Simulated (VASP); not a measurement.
# MgS (Fm-3m) in VASP: settings compared, part 2 of 2

VASP 6.6.1. Earlier steps stand in the parts before.

## 3. Single point, LDA

Contents of INCAR:

```
SYSTEM = MgS
  PREC = Accurate
  ENCUT = 600
  EDIFF = 1E-6
  ISMEAR = 0
  SIGMA = 0.01
  LREAL = .FALSE.
  LASPH = .TRUE.
  NELM = 120
  ALGO = Normal
  ISIF = 2
  LWAVE = .FALSE.
  LCHARG = .FALSE.
  NBANDS = 11
  GGA_COMPAT = .FALSE.
```

Contents of KPOINTS:

```
regular mesh
0
G
  4 4 4
  0 0 0
```

Contents of POSCAR:

```
MgS
1.0
    0.0000000000      2.6015179370      2.6015179370
    2.6015179370      0.0000000000      2.6015179370
    2.6015179370      2.6015179370      0.0000000000
Mg S
1 1
Direct
    0.0000000000      0.0000000000      0.0000000000
    0.5000000000      0.5000000000      0.5000000000
```

Potentials or basis: VASP PAW LDA potentials, release 64 (Mg, S).

The run is started by

```bash
cat potpaw_LDA.64/Mg/POTCAR potpaw_LDA.64/S/POTCAR > POTCAR
mpirun -np 1 vasp_std > vasp.out
```

OUTCAR:

```text
SYSTEM = MgS
   PREC = Accurate
   ENCUT = 600
   EDIFF = 1E-6
   ISMEAR = 0
   LREAL = .FALSE.
   LASPH = .TRUE.
   NELM = 120
   ISIF = 2

 ion  position               nearest neighbor table
   1  0.000  0.000  0.000-   2 2.60   2 2.60   2 2.60   2 2.60   2 2.60   2 2.60
   2  0.500  0.500  0.500-   1 2.60   1 2.60   1 2.60   1 2.60   1 2.60   1 2.60

  LATTYP: Found a face centered cubic cell.
 ALAT       =     5.2030358740

  Lattice vectors:

 A1 = (   0.0000000000,   2.6015179370,   2.6015179370)
 A2 = (   2.6015179370,   0.0000000000,   2.6015179370)
 A3 = (   2.6015179370,   2.6015179370,   0.0000000000)

Analysis of symmetry for initial positions (statically):
=====================================================================
 Subroutine PRICEL returns:
 Original cell was already a primitive cell.

 Routine SETGRP: Setting up the symmetry group for a
 face centered cubic supercell.

 Subroutine GETGRP returns: Found 48 space group operations
 (whereof 48 operations were pure point group operations)
 out of a pool of 48 trial point group operations.

The static configuration has the point symmetry O_h .

Analysis of symmetry for dynamics (positions and initial velocities):
=====================================================================
 Subroutine PRICEL returns:
 Original cell was already a primitive cell.

 Routine SETGRP: Setting up the symmetry group for a
 face centered cubic supercell.

 Subroutine GETGRP returns: Found 48 space group operations
 (whereof 48 operations were pure point group operations)
 out of a pool of 48 trial point group operations.

The dynamic configuration has the point symmetry O_h .

 Subroutine INISYM returns: Found 48 space group operations
 (whereof 48 operations are pure point group operations),
 and found     1 'primitive' translations

----------------------------------------------------------------------------------------

                                     Primitive cell

  volume of cell :      35.2136

  direct lattice vectors                    reciprocal lattice vectors
     0.000000000  2.601517937  2.601517937    -0.192195484  0.192195484  0.192195484
     2.601517937  0.000000000  2.601517937     0.192195484 -0.192195484  0.192195484
[... 100 lines left out ...]
 Gauss-broadening in eV      SIGMA  =   0.01
  energy-cutoff  :      600.00
  volume of cell :       35.21
 maximum number of plane-waves:      1211
 NGX is ok and might be reduce to    30
   NGX = 15   NGY = 15   NGZ = 15

 number of electron       7.9999999 magnetization

 Free energy of the ion-electron system (eV)
  ---------------------------------------------------
  ext. energy  EPLUGINS =         0.00000000
  ---------------------------------------------------
  free energy    TOTEN  =        -9.51910894 eV

  energy without entropy =       -9.51910894  energy(sigma->0) =       -9.51910894

 E-fermi :   3.6701     XC(G=0):  -9.9831

 val. band max:        3.6128080238   @ k =   0.0000   0.0000   0.0000
 cond. band min:       6.1413477519   @ k =   0.5000   0.5000   0.0000
 fundamental gap:      2.5285397281
 Fermi energy:         3.6700585030

 k-point     1 :       0.0000    0.0000    0.0000
  band No.  band energies     occupation
      1      -9.0311      2.00000
      2       3.6128      2.00000
      3       3.6128      2.00000
      4       3.6128      2.00000
      5       7.0888      0.00000
      6      11.4265      0.00000
      7      11.4265      0.00000
      8      11.4265      0.00000
      9      13.8582      0.00000
     10      13.8582      0.00000
     11      15.9380      0.00000
[... 85 lines left out ...]
 k-point     8 :      -0.2500    0.5000    0.2500
  band No.  band energies     occupation
      1      -7.2631      2.00000
      2       0.3205      2.00000
      3       0.3205      2.00000
      4       1.1835      2.00000
      5       8.6724      0.00000
      6      11.4346      0.00000
      7      11.4346      0.00000
      8      11.4549      0.00000
      9      17.6628      0.00000
     10      17.6628      0.00000
     11      19.1555      0.00000

------------------------ aborting loop because EDIFF is reached ----------------------------------------

  FORCE on cell =-STRESS in cart. coord.  units (eV):
  Direction    XX          YY          ZZ          XY          YZ          ZX
  --------------------------------------------------------------------------------------
  -------------------------------------------------------------------------------------
  Total       -0.7540528     -0.7540528     -0.7540528      0.0000000      0.0000000      0.0000000
  in kB      -34.3085094    -34.3085094    -34.3085094      0.0000000      0.0000000      0.0000000
  external PRESSURE =     -34.3085094 kB  Pullay stress =       0.0000000 kB

 VOLUME and BASIS-vectors are now :
 -----------------------------------------------------------------------------
  energy-cutoff  :      600.00
  volume of cell :       35.21
      direct lattice vectors                 reciprocal lattice vectors
     0.000000000  2.601517937  2.601517937    -0.192195484  0.192195484  0.192195484
     2.601517937  0.000000000  2.601517937     0.192195484 -0.192195484  0.192195484
     2.601517937  2.601517937  0.000000000     0.192195484  0.192195484 -0.192195484

 POSITION                                       TOTAL-FORCE (eV/Angst)
 -----------------------------------------------------------------------------------
      0.00000      0.00000      0.00000        -0.000000      0.000000     -0.000000
      2.60152      2.60152      2.60152         0.000000     -0.000000      0.000000
 -----------------------------------------------------------------------------------
    total drift:                               -0.000000     -0.000000      0.000000

  FREE ENERGIE OF THE ION-ELECTRON SYSTEM (eV)
  ---------------------------------------------------
  free  energy   TOTEN  =        -9.5191089391 eV

  energy  without entropy=       -9.5191089391  energy(sigma->0) =       -9.51910894
```

OSZICAR:

```text
N       E                     dE             d eps       ncg     rms          rms(c)
DAV:   1     0.270794847890E+02    0.27079E+02   -0.40829E+03   176   0.683E+02
DAV:   2    -0.817854896552E+01   -0.35258E+02   -0.31799E+02   230   0.105E+02
DAV:   3    -0.996670080009E+01   -0.17882E+01   -0.17854E+01   234   0.257E+01
DAV:   4    -0.997751184603E+01   -0.10811E-01   -0.10810E-01   203   0.237E+00
DAV:   5    -0.997760706419E+01   -0.95218E-04   -0.95216E-04   214   0.236E-01    0.437E+00
DAV:   6    -0.957702795688E+01    0.40058E+00   -0.86782E-01   191   0.359E+00    0.338E+00
DAV:   7    -0.952470860277E+01    0.52319E-01   -0.21169E-01   203   0.188E+00    0.214E+00
DAV:   8    -0.951952576121E+01    0.51828E-02   -0.13045E-02   191   0.633E-01    0.875E-01
DAV:   9    -0.951914700325E+01    0.37876E-03   -0.71904E-04   216   0.137E-01    0.403E-01
DAV:  10    -0.951911926767E+01    0.27736E-04   -0.61900E-05   200   0.379E-02    0.175E-01
DAV:  11    -0.951910886767E+01    0.10400E-04   -0.51696E-05   194   0.303E-02    0.196E-02
DAV:  12    -0.951910893913E+01   -0.71463E-07   -0.58853E-07   134   0.521E-03
   1 F= -.95191089E+01 E0= -.95191089E+01  d E =-.154096E-17
```

stdout:

```text
POSCAR found type information on POSCAR MgS
 POSCAR found :  2 types and       2 ions
 scaLAPACK will be used
 LDA part: xc-table for (Slater(with rela. corr.)+CA(PZ))
 , standard interpolation
 POSCAR, INCAR and KPOINTS ok, starting setup
 FFT: planning ... GRIDC
 FFT: planning ... GRID_SOFT
 FFT: planning ... GRID
 WAVECAR not read
 entering main loop
```

Run time: 9.4 s. Hardware: 1 thread of Intel Xeon 8259CL, shared host; peak memory 0.14 GiB.

Results:

```
Free energy            : -9.5191 eV
Pressure               : -3.4 GPa
Band gap on the k mesh : 2.53 eV, indirect (least direct gap 3.48 eV)
```

Levels at points of the mesh, in eV from the valence-band top:
```
           k point  band 2  band 3  band 4  band 5  band 6  band 7
(0.00, 0.00, 0.00)    0.00    0.00    0.00    3.48    7.81    7.81
(0.50, 0.00, 0.00)   -4.92   -0.60   -0.60    4.35    6.71    6.71
(0.50, 0.50, 0.00)   -4.27   -1.72   -1.72    2.53    4.23   11.79
```

Caveat: the k points lie up to 0.52 Å⁻¹ apart. A hybrid or GW would open this gap; LDA tends to underestimate it.
